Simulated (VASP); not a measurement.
# CmSe (P-6m2) in VASP: further runs

Runs on CmSe. Level: PBE+U. Tasks: single point, relaxation of shape and atoms at fixed volume.

Program: VASP 6.6.1. These are calculated values, not measurements. Logs are shortened: lines on timing, memory, paths and dates and some standing lists are left out, and cuts for length are marked.

## 1. The cell of the first run

Symmetry: P-6m2, No. 187, hexagonal system. The conventional cell has a = 3.961 Å, b = 3.961 Å, c = 3.942 Å, α = 90.00°, β = 90.00°, γ = 120.00°. Cm (site symmetry -6m2) has 6 Se at 3.02 Å and 8 Cm at 3.94 to 3.96 Å within 4.0 Å. Within 4.0 Å of Se (site symmetry -6m2) lie 6 Cm at 3.02 Å and 8 Se at 3.94 to 3.96 Å.

## 2. Single point, PBE+U, collinear spin

The input, INCAR:

```
SYSTEM = CmSe
PREC = Accurate
ENCUT = 520
EDIFF = 1E-6
ISMEAR = 0
SIGMA = 0.05
LREAL = .FALSE.
LASPH = .TRUE.
NELM = 150
ALGO = Normal
ISIF = 2
LWAVE = .FALSE.
LCHARG = .FALSE.
ISPIN = 2
MAGMOM = 7.87 0
LORBIT = 11
LMAXMIX = 6
LDAU = .TRUE.
LDAUTYPE = 2
LDAUL = 3 -1
LDAUU = 7 0
LDAUJ = 0 0
LDAUPRINT = 1
GGA = PE
NBANDS = 23
```

The input, KPOINTS:

```
Automatic mesh
0
G
  8 8 6
  0 0 0
```

The input, POSCAR:

```
CmSe
1.0
    3.9609853306      0.0000000000      0.0000000000
   -1.9804926653      3.4303139203      0.0000000000
    0.0000000000      0.0000000000      3.9418982305
Cm Se
1 1
Direct
    0.0000000000      0.0000000000      0.0000000000
    0.6666666667      0.3333333333      0.5000000000
```

Potentials or basis: VASP PAW PBE potentials, release 64 (Cm, Se).

On the command line:

```console
$ cat potpaw_PBE.64/Cm/POTCAR potpaw_PBE.64/Se/POTCAR > POTCAR
$ mpirun -np 1 vasp_std > vasp.out
```

OUTCAR:

```text
SYSTEM = CmSe
   PREC = Accurate
   ENCUT = 520
   EDIFF = 1E-6
   ISMEAR = 0
   LREAL = .FALSE.
   LASPH = .TRUE.
   NELM = 150
   ISIF = 2
   ISPIN = 2
   LORBIT = 11
   GGA = PE

 ion  position               nearest neighbor table
   1  0.000  0.000  0.000-   2 3.02   2 3.02   2 3.02   2 3.02   2 3.02   2 3.02
   2  0.667  0.333  0.500-   1 3.02   1 3.02   1 3.02   1 3.02   1 3.02   1 3.02

  LATTYP: Found a hexagonal cell.
 ALAT       =     3.9609853306
 C/A-ratio  =     0.9951812242

  Lattice vectors:

 A1 = (   3.9609853306,   0.0000000000,   0.0000000000)
 A2 = (  -1.9804926653,   3.4303139203,   0.0000000000)
 A3 = (   0.0000000000,   0.0000000000,   3.9418982305)

Analysis of symmetry for initial positions (statically):
=====================================================================
 Subroutine PRICEL returns:
 Original cell was already a primitive cell.

 Routine SETGRP: Setting up the symmetry group for a
 hexagonal supercell.

 Subroutine GETGRP returns: Found 12 space group operations
 (whereof 12 operations were pure point group operations)
 out of a pool of 24 trial point group operations.

The static configuration has the point symmetry D_3h.

Analysis of symmetry for dynamics (positions and initial velocities):
=====================================================================
 Subroutine PRICEL returns:
 Original cell was already a primitive cell.

 Routine SETGRP: Setting up the symmetry group for a
 hexagonal supercell.

 Subroutine GETGRP returns: Found 12 space group operations
 (whereof 12 operations were pure point group operations)
 out of a pool of 24 trial point group operations.

The dynamic configuration has the point symmetry D_3h.

Analysis of structural, dynamic, and magnetic symmetry:
=====================================================================
 Subroutine PRICEL returns:
 Original cell was already a primitive cell.

 Routine SETGRP: Setting up the symmetry group for a
 hexagonal supercell.

 Subroutine GETGRP returns: Found 12 space group operations
 (whereof 12 operations were pure point group operations)
 out of a pool of 24 trial point group operations.

The overall configuration has the point symmetry D_3h.

 Subroutine INISYM returns: Found 12 space group operations
 (whereof 12 operations are pure point group operations),
 and found     1 'primitive' translations

----------------------------------------------------------------------------------------

                                     Primitive cell

  volume of cell :      53.5602

  direct lattice vectors                    reciprocal lattice vectors
     3.960985331  0.000000000  0.000000000     0.252462435  0.145759255  0.000000000
    -1.980492665  3.430313920  0.000000000     0.000000000  0.291518509  0.000000000
     0.000000000  0.000000000  3.941898231     0.000000000  0.000000000  0.253684885

  length of vectors
     3.960985331  3.960985331  3.941898231     0.291518509  0.291518509  0.253684885

  position of ions in fractional coordinates (direct lattice)
     0.000000000  0.000000000  0.000000000
     0.666666667  0.333333333  0.500000000

  ion indices of the primitive-cell ions
   primitive index   ion index
                 1           1
                 2           2

----------------------------------------------------------------------------------------

 KPOINTS: Automatic mesh

Automatic generation of k-mesh.
 Grid dimensions read from file:
 generate k-points for:    8    8    6

 Generating k-lattice:

[... 62 lines left out ...]
   LREAL  =      F    real-space projection
   EDIFFG = 0.1E-04   stopping-criterion for IOM
   NSW    =      0    number of steps for IOM
   IBRION =     -1    ionic relax: 0-MD 1-quasi-New 2-CG
   NFREE  =      0    steps in history (QN), initial steepest desc. (CG)
   ISIF   =      2    stress and relaxation
   ISYM   =      2    0-nonsym 1-usesym 2-fastsym
   POTIM  = 0.5000    time-step for ionic-motion
   TEBEG  =    0.0;   TEEND  =   0.0 temperature during run
   PSTRESS=    0.0 pullay stress
   NELECT =      24.0000    total number of electrons
   NUPDOWN=      -1.0000    fix difference up-down
   EMIN   =  10.00;   EMAX   =-10.00  energy-range for DOS
   EFERMI =   0.00;   METHOD = LEGACY
   ISMEAR =     0;   SIGMA  =   0.05  broadening in eV -4-tet -1-fermi 0-gaus
   EFERMI_NEDOS =   21; number of points for ismear=-14 and -15
   IALGO  =     38    algorithm
   IMIX   =      4    mixing-type and parameters
     AMIX     =   0.40;   BMIX     =  1.00
     AMIX_MAG =   1.60;   BMIX_MAG =  1.00
  volume/ion in A,a.u.               =      26.78       180.72
  Fermi-wavevector in a.u.,A,eV,Ry     =   1.252750  2.367354 21.352746  1.569383
  Thomas-Fermi vector in A             =   2.386636
   LORBIT       =     11    0 simple, 1 ext, 2 COOP (PROOUT), +10 PAW based schemes
 LDA+U is selected, type is set to LDAUTYPE =  2
   angular momentum for each species LDAUL =     3   -1
   U (eV)           for each species LDAUU =   7.0  0.0
   J (eV)           for each species LDAUJ =   0.0  0.0
   GGA     = PE    functional components
   LHFCALC =     F    Hartree Fock is set to
   AEXX    =    0.0000 exact exchange contribution
   IVDW    =     0    specifies the selected vdW correction
   LEPSILON=     F    determine dielectric tensor
   LRPA    =     F    only Hartree local field effects (RPA)
 spin polarized calculation
 Gauss-broadening in eV      SIGMA  =   0.05
  energy-cutoff  :      520.00
  volume of cell :       53.56
 maximum number of plane-waves:      1497
 NGX is ok and might be reduce to    30
   NGX = 15   NGY = 15   NGZ = 15

atom =   1  type =  1  l = 3

 onsite density matrix

spin component  1

  0.9965  0.0000 -0.0000  0.0000 -0.0000 -0.0000 -0.0000
  0.0000  0.9981  0.0000 -0.0000 -0.0000  0.0000 -0.0000
 -0.0000  0.0000  0.9970 -0.0000  0.0000  0.0000 -0.0000
  0.0000 -0.0000 -0.0000  0.9959 -0.0000 -0.0000  0.0000
 -0.0000 -0.0000  0.0000 -0.0000  0.9970 -0.0000 -0.0000
 -0.0000  0.0000  0.0000 -0.0000 -0.0000  0.9981 -0.0000
 -0.0000 -0.0000 -0.0000  0.0000 -0.0000 -0.0000  0.9949

spin component  2

  0.0023  0.0000 -0.0000 -0.0000  0.0000  0.0000  0.0000
  0.0000  0.0075  0.0000  0.0000  0.0000 -0.0000 -0.0000
 -0.0000  0.0000  0.0047 -0.0000 -0.0000 -0.0000  0.0000
 -0.0000  0.0000 -0.0000  0.0030 -0.0000 -0.0000 -0.0000
  0.0000  0.0000 -0.0000 -0.0000  0.0047  0.0000 -0.0000
  0.0000 -0.0000 -0.0000 -0.0000  0.0000  0.0075  0.0000
  0.0000 -0.0000  0.0000 -0.0000 -0.0000  0.0000  0.0019

 occupancies and eigenvectors

  o =  0.0019  v =  0.0000  0.0000  0.0000  0.0000  0.0000  0.0000  0.0000 -0.0000  0.0000 -0.0000 -0.0000  0.0000 -0.0000  1.0000      0.0000  0.0000  0.0000  0.0000  0.0000  0.0000  0.0000  0.0000  0.0000  0.0000  0.0000  0.0000  0.0000  0.0000
  o =  0.0023  v =  0.0000  0.0000  0.0000  0.0000  0.0000  0.0000  0.0000  1.0000 -0.0000  0.0000 -0.0000 -0.0000 -0.0000  0.0000      0.0000  0.0000  0.0000  0.0000  0.0000  0.0000  0.0000  0.0000  0.0000  0.0000  0.0000  0.0000  0.0000  0.0000
  o =  0.0030  v =  0.0000  0.0000  0.0000  0.0000  0.0000  0.0000  0.0000  0.0000 -0.0000  0.0000  1.0000  0.0000  0.0000  0.0000      0.0000  0.0000  0.0000  0.0000  0.0000  0.0000  0.0000  0.0000  0.0000  0.0000  0.0000  0.0000  0.0000  0.0000
  o =  0.0047  v =  0.0000  0.0000  0.0000  0.0000  0.0000  0.0000  0.0000 -0.0000  0.0000  1.0000 -0.0000  0.0000  0.0000 -0.0000      0.0000  0.0000  0.0000  0.0000  0.0000  0.0000  0.0000  0.0000  0.0000  0.0000  0.0000  0.0000  0.0000  0.0000
  o =  0.0047  v =  0.0000  0.0000  0.0000  0.0000  0.0000  0.0000  0.0000 -0.0000  0.0000  0.0000  0.0000 -1.0000  0.0000  0.0000      0.0000  0.0000  0.0000  0.0000  0.0000  0.0000  0.0000  0.0000  0.0000  0.0000  0.0000  0.0000  0.0000  0.0000
  o =  0.0075  v =  0.0000  0.0000  0.0000  0.0000  0.0000  0.0000  0.0000  0.0000 -0.0010 -0.0000 -0.0000  0.0000  1.0000  0.0000      0.0000  0.0000  0.0000  0.0000  0.0000  0.0000  0.0000  0.0000  0.0000  0.0000  0.0000  0.0000  0.0000  0.0000
  o =  0.0075  v =  0.0000  0.0000  0.0000  0.0000  0.0000  0.0000  0.0000 -0.0000 -1.0000  0.0000  0.0000 -0.0000 -0.0010  0.0000      0.0000  0.0000  0.0000  0.0000  0.0000  0.0000  0.0000  0.0000  0.0000  0.0000  0.0000  0.0000  0.0000  0.0000
  o =  0.9949  v =  0.0000  0.0000  0.0000 -0.0000  0.0000 -0.0000  1.0000  0.0000  0.0000  0.0000  0.0000  0.0000  0.0000  0.0000      0.0000  0.0000  0.0000  0.0000  0.0000  0.0000  0.0000  0.0000  0.0000  0.0000  0.0000  0.0000  0.0000  0.0000
  o =  0.9959  v = -0.0000 -0.0000 -0.0000 -1.0000  0.0000 -0.0000 -0.0000  0.0000  0.0000  0.0000  0.0000  0.0000  0.0000  0.0000      0.0000  0.0000  0.0000  0.0000  0.0000  0.0000  0.0000  0.0000  0.0000  0.0000  0.0000  0.0000  0.0000  0.0000
  o =  0.9965  v =  1.0000 -0.0000  0.0000 -0.0000  0.0000  0.0000 -0.0000  0.0000  0.0000  0.0000  0.0000  0.0000  0.0000  0.0000      0.0000  0.0000  0.0000  0.0000  0.0000  0.0000  0.0000  0.0000  0.0000  0.0000  0.0000  0.0000  0.0000  0.0000
  o =  0.9970  v = -0.0000  0.0000  1.0000 -0.0000 -0.0000 -0.0000 -0.0000  0.0000  0.0000  0.0000  0.0000  0.0000  0.0000  0.0000      0.0000  0.0000  0.0000  0.0000  0.0000  0.0000  0.0000  0.0000  0.0000  0.0000  0.0000  0.0000  0.0000  0.0000
  o =  0.9970  v =  0.0000 -0.0000 -0.0000 -0.0000 -1.0000  0.0000  0.0000  0.0000  0.0000  0.0000  0.0000  0.0000  0.0000  0.0000      0.0000  0.0000  0.0000  0.0000  0.0000  0.0000  0.0000  0.0000  0.0000  0.0000  0.0000  0.0000  0.0000  0.0000
  o =  0.9981  v = -0.0000  0.2284 -0.0000 -0.0000 -0.0000  0.9736  0.0000  0.0000  0.0000  0.0000  0.0000  0.0000  0.0000  0.0000      0.0000  0.0000  0.0000  0.0000  0.0000  0.0000  0.0000  0.0000  0.0000  0.0000  0.0000  0.0000  0.0000  0.0000
  o =  0.9981  v =  0.0000  0.9736 -0.0000  0.0000 -0.0000 -0.2284 -0.0000  0.0000  0.0000  0.0000  0.0000  0.0000  0.0000  0.0000      0.0000  0.0000  0.0000  0.0000  0.0000  0.0000  0.0000  0.0000  0.0000  0.0000  0.0000  0.0000  0.0000  0.0000

 number of electron      24.0000002 magnetization       7.9554062

 Free energy of the ion-electron system (eV)
  ---------------------------------------------------
  ext. energy  EPLUGINS =         0.00000000
  ---------------------------------------------------
  free energy    TOTEN  =       -23.82867673 eV

  energy without entropy =      -23.82843527  energy(sigma->0) =      -23.82855600

 E-fermi :   8.0302     XC(G=0): -10.3149

 val. band max:        8.0227704968   @ k =   0.5000   0.0000   0.0000
 cond. band min:       8.2053870570   @ k =   0.3750   0.0000   0.0000
 fundamental gap:      0.1826165602
 Fermi energy:         8.0302330065

 spin component 1

 k-point     1 :       0.0000    0.0000    0.0000
  band No.  band energies     occupation
      1     -44.8571      1.00000
      2     -14.5850      1.00000
      3     -14.5108      1.00000
      4     -14.5108      1.00000
      5      -6.2781      1.00000
      6       0.8351      1.00000
[... 1241 lines left out ...]
     22      16.8166      0.00000
     23      18.0850      0.00000

 [... further k-points ...]

------------------------ aborting loop because EDIFF is reached ----------------------------------------

  FORCE on cell =-STRESS in cart. coord.  units (eV):
  Direction    XX          YY          ZZ          XY          YZ          ZX
  --------------------------------------------------------------------------------------
  -------------------------------------------------------------------------------------
  Total        0.0051074      0.0051074      0.0248070     -0.0000000      0.0000000      0.0000000
  in kB        0.1527804      0.1527804      0.7420647     -0.0000000      0.0000000      0.0000000
  external PRESSURE =       0.3492085 kB  Pullay stress =       0.0000000 kB

 VOLUME and BASIS-vectors are now :
 -----------------------------------------------------------------------------
  energy-cutoff  :      520.00
  volume of cell :       53.56
      direct lattice vectors                 reciprocal lattice vectors
     3.960985331  0.000000000  0.000000000     0.252462435  0.145759255  0.000000000
    -1.980492665  3.430313920  0.000000000     0.000000000  0.291518509  0.000000000
     0.000000000  0.000000000  3.941898231     0.000000000  0.000000000  0.253684885

 POSITION                                       TOTAL-FORCE (eV/Angst)
 -----------------------------------------------------------------------------------
      0.00000      0.00000      0.00000         0.000000     -0.000000      0.000000
      1.98049      1.14344      1.97095        -0.000000      0.000000      0.000000
 -----------------------------------------------------------------------------------
    total drift:                               -0.000000      0.000000      0.000000

  FREE ENERGIE OF THE ION-ELECTRON SYSTEM (eV)
  ---------------------------------------------------
  free  energy   TOTEN  =       -23.8286767273 eV

  energy  without entropy=      -23.8284352652  energy(sigma->0) =      -23.82855600

 total charge

# of ion       s       p       d       f       tot
--------------------------------------------------
    1        2.148   6.231   0.778   6.991  16.148
    2        1.434   2.440   0.028   0.000   3.902
--------------------------------------------------
tot          3.583   8.670   0.806   6.991  20.050

 magnetization (x)

# of ion       s       p       d       f       tot
--------------------------------------------------
    1        0.045  -0.069   0.412   6.930   7.317
    2       -0.006  -0.086   0.019   0.000  -0.074
--------------------------------------------------
tot          0.039  -0.156   0.430   6.930   7.243
```

It took 54 s on 1 thread of Intel Xeon 6975P-C (Granite Rapids), shared host; peak memory 0.26 GiB.

Results:

```
Free energy                                           : -23.8287 eV
Pressure                                              : 0.0 GPa
Net moment                                            : 7.96 μB per cell
Site moments                                          : Cm +7.32; Se -0.07 μB
Valence electrons inside the program's atomic spheres : Cm 16.15; Se 3.90
```

Levels at points of the mesh, in eV from the Fermi level:
Spin up:
| k point | band 13 | band 14 | band 15 | band 16 | band 17 | band 18 | band 19 | band 20 |
| --- | --- | --- | --- | --- | --- | --- | --- | --- |
| (0.00, 0.00, 0.00) | -2.97 | -2.97 | -2.38 | -2.26 | -0.02 | 2.83 | 2.83 | 3.03 |
| (0.50, 0.00, 0.00) | -5.87 | -3.49 | -2.45 | -1.52 | 2.24 | 2.85 | 3.59 | 3.70 |
| (0.00, 0.00, 0.50) | -6.50 | -2.47 | -2.47 | 0.49 | 0.49 | 2.11 | 2.45 | 2.45 |
| (0.50, 0.00, 0.50) | -4.98 | -4.46 | -3.74 | -0.53 | 2.55 | 3.83 | 4.03 | 4.59 |
Spin down:
```
           k point  band 4  band 5  band 6  band 7  band 8  band 9  band 10  band 11  band 12  band 13
(0.00, 0.00, 0.00)  -19.52  -14.25   -2.72   -2.72   -2.50   -0.55     0.90     3.20     3.20     3.48
(0.50, 0.00, 0.00)  -19.61  -13.26   -5.49   -3.40   -2.60   -0.01     3.14     3.30     3.48     3.55
(0.00, 0.00, 0.50)  -19.48  -13.10   -6.04   -2.60   -2.60    2.16     2.16     2.85     2.95     2.95
(0.50, 0.00, 0.50)  -19.58  -13.45   -4.51   -4.24   -3.54    1.30     2.77     3.56     3.73     3.78
```

Eigenvalues of the final occupation matrices:
```csv
site,spin,trace,eigenvalues
site 1 f,1,6.98,0.99 1.00 1.00 1.00 1.00 1.00 1.00
site 1 f,2,0.03,0.00 0.00 0.00 0.00 0.00 0.01 0.01
```

Caveat: the magnetic or orbital state may not be the lowest; spin-orbit coupling is left out, which moves the levels of the heavy elements.

(Part 1 of 2 ends here.)
